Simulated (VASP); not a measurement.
The system is Rh.

```
Rh
1.0
     0.00000    3.79570    3.79570
     3.79570    0.00000    3.79570
     3.79570    3.79570    0.00000
Rh
8
Direct
  0.00000 0.00000 0.00000
  0.00000 0.00000 0.50000
  0.00000 0.50000 0.00000
  0.00000 0.50000 0.50000
  0.50000 0.00000 0.00000
  0.50000 0.00000 0.50000
  0.50000 0.50000 0.00000
  0.50000 0.50000 0.50000
```

Base run:

* Program: VASP 6.6.1
* Functional: LDA
* Potentials or basis: VASP PAW LDA potentials, release 64 (Rh_pv)
* Cutoff: 400 eV
* k mesh: 8 × 8 × 8
* Occupations: fermi-dirac, width 0.05 eV
* Spin: no spin polarisation

Its results: band gap on the k mesh zero (bands 60 and 61 overlap by 1.81 eV); pressure -10.0 GPa.

Q: The run is repeated on the same cell with these changes: functional from LDA to PBEsol; potentials or basis from VASP PAW LDA potentials, release 64 (Rh_pv) to VASP PAW PBE potentials, release 64 (Rh_pv). What comes out?

A: Band gap on the k mesh zero (bands 60 and 61 overlap by 1.76 eV); pressure -4.7 GPa.

Caveats: the cell stands under tension; the PAW data sets were made with another functional, which shifts forces and pressure a little (at least some runs).

Of two timed runs behind this (inputs of 8 atoms), the shorter took 1.7 min of wall time and the longer 1.8 min, on one MPI rank of virtual AMD Turin. Launch command: `mpirun -np 1 vasp_std > vasp.out`. The hosts were shared with other jobs.
